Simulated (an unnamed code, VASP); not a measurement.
**One calculation of InSb3, two programs**

Contents of INCAR:

```
PREC = Accurate
ENCUT = 520
EDIFF = 1E-6
ISMEAR = 0
SIGMA = 0.15
LREAL = False
LASPH = True
NELM = 100
ALGO = Normal
ISIF = 2
LWAVE = False
LCHARG = True
GGA = PE
LELF = True
LVHAR = True
NBANDS = 22
```

Contents of KPOINTS:

```
Automatic mesh
0
Gamma
  10 10 10
```

File POSCAR:

```
InSb3
1.0
    4.9555512023      0.0000000000      0.0000000000
    0.0000000000      4.9555512023      0.0000000000
    0.0000000000      0.0000000000      4.6636692365
In Sb
1 3
Direct
    0.0000000000      0.0000000000      0.0000000000
    0.5000000000      0.0000000000      0.5000000000
    0.0000000000      0.5000000000      0.5000000000
    0.5000000000      0.5000000000      0.0000000000
```

Input for the unnamed code:

```yaml
crystal:
  lattice:
    - [4.9555512023, 0.0, 0.0]
    - [0.0, 4.9555512023, 0.0]
    - [0.0, 0.0, 4.6636692365]
  atoms:
    - { symbol: In, position: [0.0, 0.0, 0.0] }
    - { symbol: Sb, position: [0.5, 0.0, 0.5] }
    - { symbol: Sb, position: [0.0, 0.5, 0.5] }
    - { symbol: Sb, position: [0.5, 0.5, 0.0] }
basis:
  ecutwfc: 420
kpoints:
  mp_grid: { grid: [10, 10, 10] }
hamiltonian:
  xc: pbe
  pseudopotentials: { kind: paw, paw: { folder: soft_1 } }
scf:
  occupations: { method: gaussian, width: 0.15 }
output:
  forces: true
  stress: true
  eigenvalues: true
```

Alike in both runs: task single point; functional PBE; k mesh 10 × 10 × 10; occupations gaussian, width 0.15 eV; no spin polarisation.

|  | VASP | unnamed code |
| --- | --- | --- |
| version | VASP 6.6.1 | unnamed code |
| potentials or method | VASP PAW PBE potentials, release 64 (In_d, Sb) | scalar-relativistic, plane waves, PAW |
| plane-wave cutoff (eV) | 520 | 420 |
| valence electrons in the cell | 28 | 58 |

The unnamed code gave:

* gap on the k mesh at the Fermi level (eV): none
* pressure (GPa): -1.2
* traceless stress, the component that is largest in VASP (GPa): -0.05

What did VASP give for the same quantities?

gap on the k mesh at the Fermi level (eV): none; pressure (GPa): -1.3; traceless stress, the component that is largest in VASP (GPa): -0.05.

A gap of «none» marks a metal or a gap that the smearing closes. The functional is the same, so the differences come from potentials, cutoffs and numerics. VASP's potentials hold 28 valence electrons a cell and the unnamed code's 58, so a difference there can come from the potentials and not from the codes.

Neither program's run includes spin-orbit coupling.

How long it took:

- unnamed code: 30 s of wall time on 2 threads of an Arm Neoverse N1, started by `dft run input.yaml --threads 2 --pin off --max-ram 4096MiB --backend cpu --events-out ev --progress --plain --runs-dir out`.

Each run was timed once on a host shared with other jobs, which can slow it. A time includes anything else that the run computed. The unnamed code was a development build.
